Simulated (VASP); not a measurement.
Input of a VASP 6.6.1 run:

INCAR

```
ALGO = Normal
EDIFF = 1E-6
ENCUT = 1000
GGA = PE
GGA_COMPAT = False
ISIF = 2
ISMEAR = -1
ISPIN = 2
IVDW = 12
LASPH = True
LCHARG = False
LORBIT = 11
LREAL = False
LWAVE = False
MAGMOM = 1 1 1 1 1 1 1 1 1 1 1 1
NBANDS = 52
NELM = 200
PREC = Accurate
SIGMA = 0.05
```

KPOINTS

```
k-points
0
Gamma
  1 1 1
```

File POSCAR:

```
O
1.0
    7.1569970000      0.0000000000      0.0000000000
    0.0000000000      7.1569970000      0.0000000000
    0.0000000000      0.0000000000      7.1569970000
O
12
Direct
    0.1176298862      0.0437309470      0.7523675818
    0.1740171643      0.1798697927      0.6664440363
    0.7671564214      0.9198512794      0.2287139397
    0.7437192333      0.7871414546      0.1241988602
    0.5366197158      0.8642949577      0.6381100194
    0.4504694628      0.7777692216      0.5193937918
    0.2946658146      0.1531320378      0.2170055191
    0.2041755080      0.2967182685      0.1997130474
    0.5756704562      0.4066165429      0.7574239637
    0.5588390307      0.4327491774      0.9253024854
    1.0405031594      0.5967031780      0.5457176571
    0.9049399472      0.5292783424      0.4678859982
```

Potentials or basis: VASP PAW PBE potentials, release 64 (O_h).

Launch:

```sh
$ cat potpaw_PBE.64/O_h/POTCAR > POTCAR
$ mpirun -np 1 vasp_gam > vasp.out
```

Q: What does it give for the site moments?

A: O +0.62 μB.

Q: What does it give for the net moment?

A: 12.00 μB per cell.

Q: Estimate the largest force.

A: 0.202 eV/Å.

Q: Estimate the pressure.

A: -0.2 GPa.

Forces in eV/Å, atoms in the order of the input:
```
O    0.035  0.114 -0.062
O   -0.055 -0.121  0.080
O   -0.002 -0.087 -0.083
O    0.012  0.113  0.057
O    0.004 -0.007 -0.005
O    0.005  0.016  0.005
O   -0.079  0.132 -0.016
O    0.084 -0.145  0.009
O   -0.012  0.014  0.201
O    0.012 -0.040 -0.192
O    0.022  0.023  0.021
O   -0.026 -0.011 -0.015
```

Caveat: the k points lie up to 0.88 Å⁻¹ apart, too coarse for converged energies, forces and pressures.

Time and hardware: the PBE+D3(BJ) single point behind this (12 atoms in its input) took 3.9 min on one MPI rank of AMD EPYC 7R43 (Zen 3). The host was shared with other jobs.
